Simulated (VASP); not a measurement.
Here is a VASP 6.6.1 calculation.

File INCAR:

```
PREC = Accurate
ENCUT = 520
EDIFF = 1E-6
ISMEAR = -1
SIGMA = 0.05
LREAL = F
LASPH = T
NELM = 120
ALGO = Normal
ISIF = 2
LWAVE = F
LCHARG = F
GGA = PS
NBANDS = 31
GGA_COMPAT = F
```

File KPOINTS:

```
regular mesh
0
Gamma
  6 6 3
```

POSCAR

```
BeZn2TeSe2
1.0
    2.8166860000     -2.8166860000      0.0000000000
    0.0000000000      2.8166860000     -2.8166860000
    5.6166600000      5.6166600000      5.6166600000
Zn Se Be Te
2 2 1 1
Direct
    0.0000000000      0.0000000000      0.0000000000
    0.3333330000      0.6666670000      0.3343250000
    0.0000000000      0.0000000000      0.2507440000
    0.3333330000      0.6666670000      0.5850690000
    0.6666670000      0.3333330000      0.6686500000
    0.6666670000      0.3333330000      0.9171630000
```

Potentials or basis: VASP PAW PBE potentials, release 64 (Zn, Se, Be, Te).

The run is started by

```bash
$ cat potpaw_PBE.64/Zn/POTCAR potpaw_PBE.64/Se/POTCAR potpaw_PBE.64/Be/POTCAR potpaw_PBE.64/Te/POTCAR > POTCAR
$ mpirun -np 1 vasp_std > vasp.out
```

(1) Estimate the pressure.

(2) What does it give for the band gap on the k mesh?

(3) Predict the largest force.

Answers

(1) 1.8 GPa.

(2) 1.51 eV.

(3) 1.344 eV/Å.

Caveat: the PAW data sets were made with another functional, which shifts forces and pressure a little; spin-orbit coupling is left out, which moves the levels of the heavy elements.

The PBEsol single point behind this (6 atoms in its input) took 83 s of wall time on one MPI rank of Intel Xeon 8481C. The host was shared with other jobs.
